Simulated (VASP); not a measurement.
# WS2 (P6_3/mmc) in VASP: further runs

WS2 is run at these levels: PBE+D3(BJ); tasks: single point, relaxation of cell and atoms.

Program: VASP 6.6.1. These are calculated values, not measurements. Logs are shortened: lines on timing, memory, paths and dates and some standing lists are left out, and cuts for length are marked.

### Step 1. The cell of the first run

It takes space group P6_3/mmc (No. 194, hexagonal). The conventional cell has a = 3.137 Å, b = 3.137 Å, c = 11.867 Å, α = 90.00°, β = 90.00°, γ = 120.00°. W (site symmetry -6m2) has 6 S at 2.40 Å and 6 W at 3.14 Å within 3.2 Å. Within 3.2 Å of S (site symmetry 3m) lie 3 W at 2.40 Å and 7 S at 3.14 to 3.15 Å.

### Step 2. Single point, PBE+D3(BJ)

INCAR reads:

```
PREC = Accurate
ENCUT = 520
EDIFF = 1E-6
ISMEAR = 0
SIGMA = 0.02
LREAL = F
LASPH = T
NELM = 80
ALGO = Normal
ISIF = 2
LWAVE = F
LCHARG = F
GGA = PE
IVDW = 12
NBANDS = 35
```

KPOINTS reads:

```
regular mesh
0
Gamma
  12 12 4
```

POSCAR reads:

```
WS2
1.0
    3.1373978778      0.0000000000      0.0000000000
   -1.5686989389      2.7170662639      0.0000000000
    0.0000000000      0.0000000000     11.8665513149
W S
2 4
Direct
    0.3333333333      0.6666666667      0.7500000000
    0.6666666667      0.3333333333      0.2500000000
    0.3333333333      0.6666666667      0.1171743513
    0.6666666667      0.3333333333      0.6171743513
    0.3333333333      0.6666666667      0.3828256487
    0.6666666667      0.3333333333      0.8828256487
```

Potentials or basis: VASP PAW PBE potentials, release 64 (W_sv, S).

Run with:

```
> cat potpaw_PBE.64/W_sv/POTCAR potpaw_PBE.64/S/POTCAR > POTCAR
> mpirun -np 1 vasp_std > vasp.out
```

OUTCAR:

```text
PREC = Accurate
   ENCUT = 520
   EDIFF = 1E-6
   ISMEAR = 0
   LREAL = F
   LASPH = T
   NELM = 80
   ISIF = 2
   GGA = PE
   IVDW = 12
 IVDW          = 12

 ion  position               nearest neighbor table
   1  0.333  0.667  0.750-   4 2.40   6 2.40   4 2.40   6 2.40   4 2.40   6 2.40
   2  0.667  0.333  0.250-   3 2.40   5 2.40   3 2.40   5 2.40   3 2.40   5 2.40
   3  0.333  0.667  0.117-   2 2.40   2 2.40   2 2.40
   4  0.667  0.333  0.617-   1 2.40   1 2.40   1 2.40
   5  0.333  0.667  0.383-   2 2.40   2 2.40   2 2.40
   6  0.667  0.333  0.883-   1 2.40   1 2.40   1 2.40

  LATTYP: Found a hexagonal cell.
 ALAT       =     3.1373978778
 C/A-ratio  =     3.7822908592

  Lattice vectors:

 A1 = (   3.1373978778,   0.0000000000,   0.0000000000)
 A2 = (  -1.5686989389,   2.7170662639,   0.0000000000)
 A3 = (   0.0000000000,   0.0000000000,  11.8665513149)

Analysis of symmetry for initial positions (statically):
=====================================================================
 Subroutine PRICEL returns:
 Original cell was already a primitive cell.

 Routine SETGRP: Setting up the symmetry group for a
 hexagonal supercell.

 Subroutine GETGRP returns: Found 24 space group operations
 (whereof 12 operations were pure point group operations)
 out of a pool of 24 trial point group operations.

The static configuration has the point symmetry D_3d.
 The point group associated with its full space group is D_6h.

Analysis of symmetry for dynamics (positions and initial velocities):
=====================================================================
 Subroutine PRICEL returns:
 Original cell was already a primitive cell.

 Routine SETGRP: Setting up the symmetry group for a
 hexagonal supercell.

 Subroutine GETGRP returns: Found 24 space group operations
 (whereof 12 operations were pure point group operations)
 out of a pool of 24 trial point group operations.

The dynamic configuration has the point symmetry D_3d.
 The point group associated with its full space group is D_6h.

 Subroutine INISYM returns: Found 24 space group operations
 (whereof 12 operations are pure point group operations),
 and found     1 'primitive' translations

----------------------------------------------------------------------------------------

                                     Primitive cell

  volume of cell :     101.1566

  direct lattice vectors                    reciprocal lattice vectors
     3.137397878  0.000000000  0.000000000     0.318735474  0.184022012  0.000000000
    -1.568698939  2.717066264  0.000000000     0.000000000  0.368044024  0.000000000
     0.000000000  0.000000000 11.866551315     0.000000000  0.000000000  0.084270482

  length of vectors
     3.137397878  3.137397878 11.866551315     0.368044024  0.368044024  0.084270482

  position of ions in fractional coordinates (direct lattice)
     0.333333333  0.666666667  0.750000000
     0.666666667  0.333333333  0.250000000
     0.333333333  0.666666667  0.117174351
     0.666666667  0.333333333  0.617174351
     0.333333333  0.666666667  0.382825649
     0.666666667  0.333333333  0.882825649

  ion indices of the primitive-cell ions
   primitive index   ion index
                 1           1
                 2           2
                 3           3
                 4           4
                 5           5
                 6           6

----------------------------------------------------------------------------------------

 KPOINTS: regular mesh

Automatic generation of k-mesh.
 Grid dimensions read from file:
 generate k-points for:   12   12    4

 Generating k-lattice:

  Cartesian coordinates                     Fractional coordinates (reciprocal lattice)
     0.026561290  0.015335168  0.000000000     0.083333333  0.000000000  0.000000000
     0.000000000  0.030670335  0.000000000     0.000000000  0.083333333  0.000000000
     0.000000000  0.000000000  0.021067621     0.000000000  0.000000000  0.250000000

  Length of vectors
     0.030670335  0.030670335  0.021067621

  Shift w.r.t. Gamma in fractional coordinates (k-lattice)
     0.000000000  0.000000000  0.000000000

 Subroutine IBZKPT returns following result:
 ===========================================

 Found     57 irreducible k-points:

 Following reciprocal coordinates:
            Coordinates               Weight
  0.000000  0.000000  0.000000      1.000000
  0.083333  0.000000  0.000000      6.000000
  0.166667  0.000000  0.000000      6.000000
  0.250000  0.000000  0.000000      6.000000
  0.333333  0.000000  0.000000      6.000000
  0.416667 -0.000000  0.000000      6.000000
[... 16 lines left out ...]
  0.250000  0.000000  0.250000     12.000000
  0.333333  0.000000  0.250000     12.000000
 [... further k-points ...]
   k-points           NKPTS =     57   k-points in BZ     NKDIM =     57   number of bands    NBANDS=     35
   number of dos      NEDOS =    301   number of ions     NIONS =      6
   total plane-waves  NPLWV =  51840
   dimension x,y,z NGX =    24 NGY =   24 NGZ =   90
   dimension x,y,z NGXF=    48 NGYF=   48 NGZF=  180
   ions per type =               2   4
   NGX,Y,Z   is equivalent  to a cutoff of  12.72, 12.72, 12.61 a.u.
   NGXF,Y,Z  is equivalent  to a cutoff of  25.43, 25.43, 25.22 a.u.
 SYSTEM =  unknown system
   PREC   = accura    normal or accurate (medium, high low for compatibility)
   ISTART =      0    job   : 0-new  1-cont  2-samecut
   ICHARG =      2    charge: 1-file 2-atom 10-const
   ISPIN  =      1    spin polarized calculation?
   LNONCOLLINEAR =      F non collinear calculations
   LSORBIT =      F    spin-orbit coupling
   LASPH  =      T    aspherical Exc in radial PAW
   ENCUT  =  520.0 eV  38.22 Ry    6.18 a.u.   5.83  5.83 22.06*2*pi/ulx,y,z
   NELM   =     80;   NELMIN=  2; NELMDL= -5     # of ELM steps
   EDIFF  = 0.1E-05   stopping-criterion for ELM
   LREAL  =      F    real-space projection
   EDIFFG = 0.1E-04   stopping-criterion for IOM
   NSW    =      0    number of steps for IOM
   IBRION =     -1    ionic relax: 0-MD 1-quasi-New 2-CG
   NFREE  =      0    steps in history (QN), initial steepest desc. (CG)
   ISIF   =      2    stress and relaxation
   ISYM   =      2    0-nonsym 1-usesym 2-fastsym
   POTIM  = 0.5000    time-step for ionic-motion
   TEBEG  =    0.0;   TEEND  =   0.0 temperature during run
   PSTRESS=    0.0 pullay stress
   NELECT =      52.0000    total number of electrons
   NUPDOWN=      -1.0000    fix difference up-down
   EMIN   =  10.00;   EMAX   =-10.00  energy-range for DOS
   EFERMI =   0.00;   METHOD = LEGACY
   ISMEAR =     0;   SIGMA  =   0.02  broadening in eV -4-tet -1-fermi 0-gaus
   EFERMI_NEDOS =   21; number of points for ismear=-14 and -15
   IALGO  =     38    algorithm
   IMIX   =      4    mixing-type and parameters
     AMIX     =   0.40;   BMIX     =  1.00
     AMIX_MAG =   1.60;   BMIX_MAG =  1.00
  volume/ion in A,a.u.               =      16.86       113.77
  Fermi-wavevector in a.u.,A,eV,Ry     =   1.311428  2.478240 23.399895  1.719844
  Thomas-Fermi vector in A             =   2.441890
   LORBIT       =      0    0 simple, 1 ext, 2 COOP (PROOUT), +10 PAW based schemes
   GGA     = PE    functional components
   LHFCALC =     F    Hartree Fock is set to
   AEXX    =    0.0000 exact exchange contribution
   IVDW    =    12    specifies the selected vdW correction
   LEPSILON=     F    determine dielectric tensor
   LRPA    =     F    only Hartree local field effects (RPA)
 non-spin polarized calculation
 Gauss-broadening in eV      SIGMA  =   0.02
  energy-cutoff  :      520.00
  volume of cell :      101.16
 maximum number of plane-waves:      2747
 NGX is ok and might be reduce to    24
   NGX = 11   NGY = 11   NGZ = 45

 number of electron      51.9999995 magnetization

 Free energy of the ion-electron system (eV)
  ---------------------------------------------------
  ext. energy  EPLUGINS =         0.00000000
  ---------------------------------------------------
  free energy    TOTEN  =       -47.07223159 eV

  energy without entropy =      -47.07223159  energy(sigma->0) =      -47.07223159

 E-fermi :   8.3725     XC(G=0): -11.2948

 val. band max:        8.2404588042   @ k =   0.0000   0.0000   0.0000
 cond. band min:       9.0146873502   @ k =   0.1667   0.1667   0.0000
 fundamental gap:      0.7742285460
 Fermi energy:         8.3724635522

 k-point     1 :       0.0000    0.0000    0.0000
  band No.  band energies     occupation
      1     -66.4579      2.00000
      2     -66.4579      2.00000
      3     -30.7303      2.00000
      4     -30.7302      2.00000
      5     -30.5349      2.00000
      6     -30.5349      2.00000
[... 27 lines left out ...]
     34      10.7379      0.00000
     35      13.0364      0.00000

 k-point     2 :       0.0833    0.0000    0.0000
  band No.  band energies     occupation
      1     -66.4565      2.00000
      2     -66.4565      2.00000
      3     -30.7255      2.00000
      4     -30.7254      2.00000
      5     -30.5614      2.00000
      6     -30.5614      2.00000
[... 27 lines left out ...]
     34      10.7253      0.00000
     35      13.5955      0.00000

 k-point     3 :       0.1667    0.0000    0.0000
  band No.  band energies     occupation
      1     -66.4527      2.00000
      2     -66.4527      2.00000
      3     -30.7124      2.00000
      4     -30.7123      2.00000
      5     -30.6334      2.00000
      6     -30.6334      2.00000
[... 27 lines left out ...]
     34      11.2873      0.00000
     35      14.6863      0.00000
[... 723 lines left out ...]
 k-point    23 :       0.2500    0.0000    0.2500
  band No.  band energies     occupation
      1     -66.4476      2.00000
      2     -66.4476      2.00000
      3     -30.7303      2.00000
      4     -30.7303      2.00000
      5     -30.6943      2.00000
      6     -30.6943      2.00000
[... 27 lines left out ...]
     34      11.8329      0.00000
     35      14.8214      0.00000

 k-point    24 :       0.3333    0.0000    0.2500
  band No.  band energies     occupation
      1     -66.4425      2.00000
      2     -66.4425      2.00000
      3     -30.8257      2.00000
      4     -30.8257      2.00000
      5     -30.6762      2.00000
      6     -30.6762      2.00000
[... 27 lines left out ...]
     34      12.2455      0.00000
     35      13.8828      0.00000

 [... further k-points ...]

------------------------ aborting loop because EDIFF is reached ----------------------------------------

 Edisp (eV)   -2.70690

 E8    (eV) :    -1.1382

  FORCE on cell =-STRESS in cart. coord.  units (eV):
  Direction    XX          YY          ZZ          XY          YZ          ZX
  --------------------------------------------------------------------------------------
  -------------------------------------------------------------------------------------
  Total       1.25363     1.25363     1.26856     0.00000    -0.00000     0.00000
  in kB      19.85575    19.85575    20.09218     0.00000    -0.00000     0.00000
  external pressure =       19.93 kB  Pullay stress =        0.00 kB

 VOLUME and BASIS-vectors are now :
 -----------------------------------------------------------------------------
  energy-cutoff  :      520.00
  volume of cell :      101.16
      direct lattice vectors                 reciprocal lattice vectors
     3.137397878  0.000000000  0.000000000     0.318735474  0.184022012  0.000000000
    -1.568698939  2.717066264  0.000000000     0.000000000  0.368044024  0.000000000
     0.000000000  0.000000000 11.866551315     0.000000000  0.000000000  0.084270482

 POSITION                                       TOTAL-FORCE (eV/Angst)
 -----------------------------------------------------------------------------------
     -0.00000      1.81138      8.89991         0.000000      0.000000      0.000000
      1.56870      0.90569      2.96664        -0.000000     -0.000000      0.000000
     -0.00000      1.81138      1.39046        -0.000000      0.000000     -0.004011
      1.56870      0.90569      7.32373         0.000000     -0.000000     -0.004011
     -0.00000      1.81138      4.54282        -0.000000      0.000000      0.004011
      1.56870      0.90569     10.47610         0.000000      0.000000      0.004011
 -----------------------------------------------------------------------------------
    total drift:                               -0.000000      0.000000     -0.000000

  FREE ENERGIE OF THE ION-ELECTRON SYSTEM (eV)
  ---------------------------------------------------
  free  energy   TOTEN  =       -49.7791305960 eV

  energy  without entropy=      -49.7791305960  energy(sigma->0) =      -49.77913060
```

It took 75 s on 1 thread of Intel Xeon 6975P-C (Granite Rapids), shared host; peak memory 0.32 GiB.

What came out:

- Free energy: -49.7791 eV
- Pressure: 2.0 GPa
- Largest force: 0.004 eV/Å
- Band gap on the k mesh: 0.77 eV, indirect (least direct gap 1.87 eV)
- Dispersion energy per atom: -0.451 eV

Forces in eV/Å, atoms in the order of the input:
```
W    0.000  0.000  0.000
W    0.000  0.000  0.000
S    0.000  0.000 -0.004
S    0.000  0.000 -0.004
S    0.000  0.000  0.004
S    0.000  0.000  0.004
```

Levels at points of the mesh, in eV from the valence-band top:
```tsv
k point	band 23	band 24	band 25	band 26	band 27	band 28	band 29	band 30
(0.00, 0.00, 0.00)	-2.25	-1.44	-1.30	0.00	2.19	2.19	2.22	2.22
(0.50, 0.00, 0.00)	-2.13	-1.92	-1.79	-1.64	2.28	2.34	2.47	2.90
(0.00, 0.00, 0.50)	-2.30	-2.30	-0.30	-0.30	2.19	2.19	2.19	2.19
(0.50, 0.00, 0.50)	-1.96	-1.96	-1.75	-1.75	2.30	2.30	2.73	2.73
```

Caveat: spin-orbit coupling is left out, which moves the levels of the heavy elements. Expect the measured gap to be larger: semilocal functionals such as PBE lack the derivative discontinuity.

(Part 1 of 2 ends here.)
